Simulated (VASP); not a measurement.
A run of VASP 6.6.1 is set up as follows.

The input INCAR:

```
PREC = Accurate ; ENCUT = 400
EDIFF = 1E-8 ; ISMEAR = -1
SIGMA = 0.03 ; LREAL = F
LASPH = T ; NELM = 120
ALGO = Normal ; ISIF = 2
LWAVE = F ; LCHARG = F
GGA = PE ; LEFG = T
NBANDS = 9 ; GGA_COMPAT = F
```

File KPOINTS:

```
Automatic mesh
0
Gamma
  11 11 11
```

POSCAR

```
Te
1.0
    3.1352754966      0.0000000000      0.0000000000
    0.0000000000      3.1352754966      0.0000000000
    0.0000000000      0.0000000000      3.1352754966
Te
1
Direct
    0.0000000000      0.0000000000      0.0000000000
```

Potentials or basis: VASP PAW PBE potentials, release 64 (Te).

Run with:

```console
$ cat potpaw_PBE.64/Te/POTCAR > POTCAR
$ mpirun -np 1 vasp_std > vasp.out
```

What does it give for the pressure?

3.6 GPa.

Predict the band gap on the k mesh.

zero (bands 3 and 4 overlap by 5.80 eV).

Caveat: the cell stands under pressure; spin-orbit coupling is left out, which moves the levels of the heavy elements.

Run time: the VASP run behind this took 13 s (wall time) on one MPI rank of Intel Xeon 8259CL. The host was shared with other jobs.
